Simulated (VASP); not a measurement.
Input of a VASP 6.6.1 run:

Contents of INCAR:

```
SYSTEM = MoS2
ALGO = Normal ; EDIFF = 1E-6
ENCUT = 520 ; GGA = PS
ISIF = 2 ; ISMEAR = -1
LASPH = .True. ; LCHARG = .False.
LREAL = .False. ; LWAVE = .False.
NBANDS = 20 ; NELM = 60
PREC = Accurate ; SIGMA = 0.05
```

The input KPOINTS:

```
k-points
0
Gamma
  13 13 13
  0 0 0
```

File POSCAR:

```
MoS2
1.0
    1.5815003568      0.9130796567      6.0620967000
   -1.5815003568      0.9130796567      6.0620967000
    0.0000000000     -1.8261593134      6.0620967000
Mo S
1 2
Direct
    0.0000000000      0.0000000000      0.0000000000
    0.7484000000      0.7484000000      0.7484000000
    0.5849000000      0.5849000000      0.5849000000
```

Potentials or basis: VASP PAW PBE potentials, release 64 (Mo_sv, S).

Run with:

```bash
$ cat potpaw_PBE.64/Mo_sv/POTCAR potpaw_PBE.64/S/POTCAR > POTCAR
$ mpirun -np 1 vasp_std > vasp.out
```

(1) What does it give for the pressure?

(2) Estimate the largest force.

(3) Predict the band gap on the k mesh.

## Answers

(1) 6.0 GPa.

(2) 1.340 eV/Å.

(3) 0.61 eV (least direct gap 1.79 eV).

Caveat: the cell differs from its parent crystal (zz strain of -1 %); the stress differs along the axes, from 3 to 12 GPa; the PAW data sets were made with another functional, which shifts forces and pressure a little.

The PBEsol single point behind this (3 atoms in its input) took 6.8 min of wall time on one MPI rank of AMD EPYC 9R45 (Zen 5). The host was shared with other jobs.
